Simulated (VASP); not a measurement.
Input of a VASP 6.6.1 run:

File INCAR:

```
PREC = Accurate
ENCUT = 520
EDIFF = 1E-6
ISMEAR = 0
SIGMA = 0.03
LREAL = False
LASPH = True
NELM = 120
ALGO = Normal
ISIF = 2
LWAVE = False
LCHARG = False
LDIPOL = True
IDIPOL = 3
DIPOL = 0.5 0.5 0.282
GGA = PS
IVDW = 12
NBANDS = 26
GGA_COMPAT = False
NELMDL = -8
```

The input KPOINTS:

```
regular mesh
0
Gamma
  12 12 1
```

The input POSCAR:

```
Hf2CO2
1.0
    3.2303428390      0.0000000000      0.0000000000
   -1.6151714195      2.7975589615      0.0000000000
    0.0000000000      0.0000000000     32.9599999985
O Hf C
2 2 1
Direct
    0.6666666667      0.3333333333      0.2120737749
    0.3333333333      0.6666666667      0.3516398173
    0.3333333333      0.6666666667      0.2403883234
    0.6666666667      0.3333333333      0.3233252688
    0.0000000000      0.0000000000      0.2818567961
```

Potentials or basis: VASP PAW PBE potentials, release 64 (O, Hf_pv, C).

The run is started by

```bash
$ cat potpaw_PBE.64/O/POTCAR potpaw_PBE.64/Hf_pv/POTCAR potpaw_PBE.64/C/POTCAR > POTCAR
$ mpirun -np 1 vasp_std > vasp.out
```

(1) Predict the largest force.

(2) What does it give for the band gap on the k mesh?

(3) Estimate the dispersion energy per atom.

Answers

(1) 0.174 eV/Å.

(2) 0.93 eV (least direct gap 2.07 eV).

(3) -0.166 eV.

Caveat: the PAW data sets were made with another functional, which shifts forces and pressure a little; spin-orbit coupling is left out, which moves the levels of the heavy elements.

Time and hardware: the PBEsol+D3(BJ) single point behind this (5 atoms in its input) took 4.8 min (wall time) on one MPI rank of Intel Xeon 8481C. The host was shared with other jobs.
